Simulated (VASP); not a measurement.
# BAs (I4_1md) in VASP: relaxation of cell and atoms with PBE

Aim: the relaxation of cell and atoms of BAs with PBE.

All numbers are computed with VASP 6.6.1; they aren't measurements. Logs are shortened: lines on timing, memory, paths and dates and some standing lists are left out, and cuts for length are marked.

**1. The cell of the first run**

Symmetry: I4_1md, No. 109, tetragonal system. Conventional cell: a = 3.359 Å, b = 3.359 Å, c = 11.636 Å, α = 90.00°, β = 90.00°, γ = 90.00°. Within 2.6 Å of B (site symmetry 2mm) lie 3 As at 1.94 Å. Within 2.6 Å of As (site symmetry 2mm) lie 3 B at 1.94 Å.

The cell was generated, and may not be a known phase.

**2. Relaxation of cell and atoms, PBE**

Contents of INCAR:

```
  PREC = Accurate
  ENCUT = 560
  EDIFF = 1E-7
  ISMEAR = 0
  SIGMA = 0.1
  LREAL = F
  LASPH = T
  NELM = 120
  ALGO = Normal
  ISIF = 3
  LWAVE = F
  LCHARG = F
  GGA = PE
  IBRION = 2
  NSW = 90
  EDIFFG = -0.04
  GGA_COMPAT = F
  NELMIN = 4
```

Contents of KPOINTS:

```
regular mesh
0
Gamma
  8 8 8
```

Contents of POSCAR:

```
BAs
1.0
   -1.6795627700      1.6795627700      5.8181759100
    1.6795627700     -1.6795627700      5.8181759100
    1.6795627700      1.6795627700     -5.8181759100
B As
2 2
Direct
    0.8333333400      0.8333333400      0.0000000000
    0.5833333400      0.0833333400      0.5000000000
    0.6666666600      0.6666666600      0.0000000000
    0.4166666600      0.9166666600      0.5000000000
```

Potentials or basis: VASP PAW PBE potentials, release 64 (B, As_d).

The run is started by

```bash
$ cat potpaw_PBE.64/B/POTCAR potpaw_PBE.64/As_d/POTCAR > POTCAR
$ mpirun -np 1 vasp_std > vasp.out
```

OUTCAR:

```text
PREC = Accurate
   ENCUT = 560
   EDIFF = 1E-7
   ISMEAR = 0
   LREAL = F
   LASPH = T
   NELM = 120
   ISIF = 3
   GGA = PE
   IBRION = 2
   NSW = 90
   EDIFFG = -0.04
   NELMIN = 4

 ion  position               nearest neighbor table
   1  0.833  0.833  0.000-   4 1.94   4 1.94   3 1.94
   2  0.583  0.083  0.500-   3 1.94   3 1.94   4 1.94
   3  0.667  0.667  0.000-   2 1.94   2 1.94   1 1.94
   4  0.417  0.917  0.500-   1 1.94   1 1.94   2 1.94

  LATTYP: Found a body centered tetragonal cell.
 ALAT       =     3.3591255400
 C/A-ratio  =     3.4641014995

  Lattice vectors:

 A1 = (  -1.6795627700,   1.6795627700,   5.8181759100)
 A2 = (   1.6795627700,  -1.6795627700,   5.8181759100)
 A3 = (   1.6795627700,   1.6795627700,  -5.8181759100)

Analysis of symmetry for initial positions (statically):
=====================================================================
 Subroutine PRICEL returns:
 Original cell was already a primitive cell.

 Routine SETGRP: Setting up the symmetry group for a
 body centered tetragonal supercell.

 Subroutine GETGRP returns: Found  8 space group operations
 (whereof  4 operations were pure point group operations)
 out of a pool of 16 trial point group operations.

The static configuration has the point symmetry C_2v.
 The point group associated with its full space group is C_4v.

Analysis of symmetry for dynamics (positions and initial velocities):
=====================================================================
 Subroutine PRICEL returns:
 Original cell was already a primitive cell.

 Routine SETGRP: Setting up the symmetry group for a
 body centered tetragonal supercell.

 Subroutine GETGRP returns: Found  8 space group operations
 (whereof  4 operations were pure point group operations)
 out of a pool of 16 trial point group operations.

The dynamic configuration has the point symmetry C_2v.
 The point group associated with its full space group is C_4v.

 Subroutine INISYM returns: Found  8 space group operations
 (whereof  4 operations are pure point group operations),
 and found     1 'primitive' translations

----------------------------------------------------------------------------------------

                                     Primitive cell

  volume of cell :      65.6507

  direct lattice vectors                    reciprocal lattice vectors
    -1.679562770  1.679562770  5.818175910     0.000000000  0.297696525  0.085937587
     1.679562770 -1.679562770  5.818175910     0.297696525  0.000000000  0.085937587
     1.679562770  1.679562770 -5.818175910     0.297696525  0.297696525  0.000000000

  length of vectors
     6.284348265  6.284348265  6.284348265     0.309852368  0.309852368  0.421006463

  position of ions in fractional coordinates (direct lattice)
     0.833333340  0.833333340  0.000000000
     0.583333340  0.083333340  0.500000000
     0.666666660  0.666666660  0.000000000
     0.416666660  0.916666660  0.500000000

  ion indices of the primitive-cell ions
   primitive index   ion index
                 1           1
                 2           2
                 3           3
                 4           4

----------------------------------------------------------------------------------------

 KPOINTS: regular mesh

Automatic generation of k-mesh.
 Grid dimensions read from file:
 generate k-points for:    8    8    8

 Generating k-lattice:

  Cartesian coordinates                     Fractional coordinates (reciprocal lattice)
     0.000000000  0.037212066  0.010742198     0.125000000 -0.000000000  0.000000000
     0.037212066  0.000000000  0.010742198    -0.000000000  0.125000000  0.000000000
     0.037212066  0.037212066  0.000000000     0.000000000  0.000000000  0.125000000

  Length of vectors
     0.038731546  0.038731546  0.052625808

  Shift w.r.t. Gamma in fractional coordinates (k-lattice)
     0.000000000  0.000000000  0.000000000

 Subroutine IBZKPT returns following result:
 ===========================================

 Found     59 irreducible k-points:

 Following reciprocal coordinates:
            Coordinates               Weight
  0.000000  0.000000  0.000000      1.000000
  0.125000  0.000000  0.000000      8.000000
  0.250000  0.000000  0.000000      8.000000
  0.375000  0.000000  0.000000      8.000000
  0.500000  0.000000  0.000000      4.000000
  0.125000  0.125000  0.000000      8.000000
[... 16 lines left out ...]
  0.250000  0.125000  0.125000     16.000000
  0.375000  0.125000  0.125000      8.000000
 [... further k-points ...]
   k-points           NKPTS =     59   k-points in BZ     NKDIM =     59   number of bands    NBANDS=     22
   number of dos      NEDOS =    301   number of ions     NIONS =      4
   total plane-waves  NPLWV = 125000
   dimension x,y,z NGX =    50 NGY =   50 NGZ =   50
   dimension x,y,z NGXF=   100 NGYF=  100 NGZF=  100
   ions per type =               2   2
   NGX,Y,Z   is equivalent  to a cutoff of  13.23, 13.23, 13.23 a.u.
   NGXF,Y,Z  is equivalent  to a cutoff of  26.45, 26.45, 26.45 a.u.
 SYSTEM =  unknown system
   PREC   = accura    normal or accurate (medium, high low for compatibility)
   ISTART =      0    job   : 0-new  1-cont  2-samecut
   ICHARG =      2    charge: 1-file 2-atom 10-const
   ISPIN  =      1    spin polarized calculation?
   LNONCOLLINEAR =      F non collinear calculations
   LSORBIT =      F    spin-orbit coupling
   LASPH  =      T    aspherical Exc in radial PAW
   ENCUT  =  560.0 eV  41.16 Ry    6.42 a.u.  12.13 12.13 12.13*2*pi/ulx,y,z
   NELM   =    120;   NELMIN=  4; NELMDL= -5     # of ELM steps
   EDIFF  = 0.1E-06   stopping-criterion for ELM
   LREAL  =      F    real-space projection
   EDIFFG = -.4E-01   stopping-criterion for IOM
   NSW    =     90    number of steps for IOM
   IBRION =      2    ionic relax: 0-MD 1-quasi-New 2-CG
   NFREE  =      1    steps in history (QN), initial steepest desc. (CG)
   ISIF   =      3    stress and relaxation
   ISYM   =      2    0-nonsym 1-usesym 2-fastsym
   POTIM  = 0.5000    time-step for ionic-motion
   TEBEG  =    0.0;   TEEND  =   0.0 temperature during run
   PSTRESS=    0.0 pullay stress
   NELECT =      36.0000    total number of electrons
   NUPDOWN=      -1.0000    fix difference up-down
   EMIN   =  10.00;   EMAX   =-10.00  energy-range for DOS
   EFERMI =   0.00;   METHOD = LEGACY
   ISMEAR =     0;   SIGMA  =   0.10  broadening in eV -4-tet -1-fermi 0-gaus
   EFERMI_NEDOS =   21; number of points for ismear=-14 and -15
   IALGO  =     38    algorithm
   IMIX   =      4    mixing-type and parameters
     AMIX     =   0.40;   BMIX     =  1.00
     AMIX_MAG =   1.60;   BMIX_MAG =  1.00
  volume/ion in A,a.u.               =      16.41       110.76
  Fermi-wavevector in a.u.,A,eV,Ry     =   1.339973  2.532181 24.429619  1.795526
  Thomas-Fermi vector in A             =   2.468322
   LORBIT       =      0    0 simple, 1 ext, 2 COOP (PROOUT), +10 PAW based schemes
   GGA     = PE    functional components
   LHFCALC =     F    Hartree Fock is set to
   AEXX    =    0.0000 exact exchange contribution
   IVDW    =     0    specifies the selected vdW correction
   LEPSILON=     F    determine dielectric tensor
   LRPA    =     F    only Hartree local field effects (RPA)
 conjugate gradient relaxation of ions
 non-spin polarized calculation
 Gauss-broadening in eV      SIGMA  =   0.10
  energy-cutoff  :      560.00
  volume of cell :       65.65
 maximum number of plane-waves:      2010
 NGX is ok and might be reduce to    50

--------------------------------------- Ionic step        1  -------------------------------------------

 number of electron      35.9999998 magnetization

 Free energy of the ion-electron system (eV)
  ---------------------------------------------------
  ext. energy  EPLUGINS =         0.00000000
  ---------------------------------------------------
  free energy    TOTEN  =       -20.51622349 eV

  energy without entropy =      -20.51280069  energy(sigma->0) =      -20.51451209

 E-fermi :   3.3192     XC(G=0): -10.1007

 val. band max:        3.2703954522   @ k =   0.5000   0.2500   0.1250
 cond. band min:       3.3349646309   @ k =   0.3750   0.3750   0.0000
 fundamental gap:      0.0645691786
 Fermi energy:         3.3192179606

 k-point     1 :       0.0000    0.0000    0.0000
  band No.  band energies     occupation
      1     -32.7415      2.00000
      2     -32.7389      2.00000
      3     -32.7002      2.00000
      4     -32.7002      2.00000
      5     -32.6835      2.00000
      6     -32.6828      2.00000
[... 574 lines left out ...]
      6     -32.6871      2.00000
[... 14 lines left out ...]
     21       7.4070      0.00000
     22       7.6091      0.00000

 [... further k-points ...]

------------------------ aborting loop because EDIFF is reached ----------------------------------------

  FORCE on cell =-STRESS in cart. coord.  units (eV):
  Direction    XX          YY          ZZ          XY          YZ          ZX
  --------------------------------------------------------------------------------------
  -------------------------------------------------------------------------------------
  Total        1.1352062      1.1352062      4.3825718      0.0000000      0.0000000      0.0000000
  in kB       27.7042255     27.7042255    106.9548063      0.0000000      0.0000000      0.0000000
  external PRESSURE =      54.1210857 kB  Pullay stress =       0.0000000 kB
[... 213 lines left out ...]
  energy  without entropy=      -20.5900317810  energy(sigma->0) =      -20.59209840

--------------------------------------- Ionic step        7  -------------------------------------------

 number of electron      35.9999992 magnetization

 Free energy of the ion-electron system (eV)
  ---------------------------------------------------
  ext. energy  EPLUGINS =         0.00000000
  ---------------------------------------------------
  free energy    TOTEN  =       -20.59494192 eV

  energy without entropy =      -20.59076775  energy(sigma->0) =      -20.59285483

 E-fermi :   3.0020     XC(G=0):  -9.8944

 val. band max:        2.8511525902   @ k =  -0.1250  -0.3750   0.1250
 cond. band min:       3.0035720027   @ k =   0.5000   0.2500   0.1250
 fundamental gap:      0.1524194125
 Fermi energy:         3.0020387463

 k-point     1 :       0.0000    0.0000    0.0000
  band No.  band energies     occupation
      1     -33.0607      2.00000
      2     -33.0584      2.00000
      3     -33.0273      2.00000
      4     -33.0273      2.00000
      5     -33.0076      2.00000
      6     -33.0071      2.00000
[... 574 lines left out ...]
      6     -33.0102      2.00000
[... 14 lines left out ...]
     21       6.7123      0.00000
     22       7.1457      0.00000

 [... further k-points ...]

------------------------ aborting loop because EDIFF is reached ----------------------------------------

  FORCE on cell =-STRESS in cart. coord.  units (eV):
  Direction    XX          YY          ZZ          XY          YZ          ZX
  --------------------------------------------------------------------------------------
  -------------------------------------------------------------------------------------
  Total        0.0165823      0.0165823      0.0332193      0.0000000      0.0000000      0.0000000
  in kB        0.3865337      0.3865337      0.7743434      0.0000000      0.0000000      0.0000000
  external PRESSURE =       0.5158036 kB  Pullay stress =       0.0000000 kB
[... 19 lines left out ...]
  FREE ENERGIE OF THE ION-ELECTRON SYSTEM (eV)
  ---------------------------------------------------
  free  energy   TOTEN  =       -20.5949419195 eV

  energy  without entropy=      -20.5907677466  energy(sigma->0) =      -20.59285483

 reached required accuracy - stopping structural energy minimisation
```

Run time: 10 min. Hardware: 1 thread of Intel Xeon 6975P-C (Granite Rapids), shared host; peak memory 0.42 GiB.

What came out:

```
Free energy                           : -20.5949 eV
Relaxed volume                        : 17.18 Å³/atom
Relaxed cell                          : a = 6.402 Å, b = 6.402 Å, c = 6.402 Å, α = 149.17°, β = 149.17°, γ = 44.16°
Space group after relaxing (to 0.1 Å) : I4_1md (No. 109)
Energy gained by relaxing             : 19.7 meV/atom
Ionic steps                           : 7
Pressure after relaxing               : 0.1 GPa
Largest force after relaxing          : 0.026 eV/Å
Band gap on the k mesh                : zero (bands 18 and 19 overlap by 2.51 eV)
```

Forces on the atoms (eV/Å):
```
B    0.000  0.000  0.026
B    0.000  0.000  0.026
As   0.000  0.000 -0.026
As   0.000  0.000 -0.026
```

The path:
| step | energy change (eV) | largest force (eV/Å) | pressure (GPa) | volume (Å³) |
| --- | --- | --- | --- | --- |
| 1 | 0.0000 | 0.7629 | 5.41 | 65.65 |
| 2 | 0.0503 | 0.9540 | -3.20 | 71.03 |
| 3 | -0.0720 | 0.1635 | 1.14 | 67.82 |
| 4 | -0.0720 | 0.1448 | 1.23 | 67.76 |
| 5 | -0.0767 | 0.1357 | -0.68 | 69.17 |
| 6 | -0.0779 | 0.0503 | -0.09 | 68.73 |
| 7 | -0.0787 | 0.0261 | 0.05 | 68.73 |

Final structure:
```cif
data_structure
_symmetry_space_group_name_H-M 'P 1'
_symmetry_Int_Tables_number 1
_cell_length_a 6.4024
_cell_length_b 6.4024
_cell_length_c 6.4024
_cell_angle_alpha 149.169
_cell_angle_beta 149.169
_cell_angle_gamma 44.162
_cell_volume 68.73
loop_
_atom_site_label
_atom_site_type_symbol
_atom_site_fract_x
_atom_site_fract_y
_atom_site_fract_z
_atom_site_occupancy
B1 B 0.83459 0.83459 0.00000 1
B2 B 0.58459 0.08459 0.50000 1
As1 As 0.66541 0.66541 0.00000 1
As2 As 0.41541 0.91541 0.50000 1
```

The gap in the log of VASP goes by the Fermi energy; the results here count the filled bands.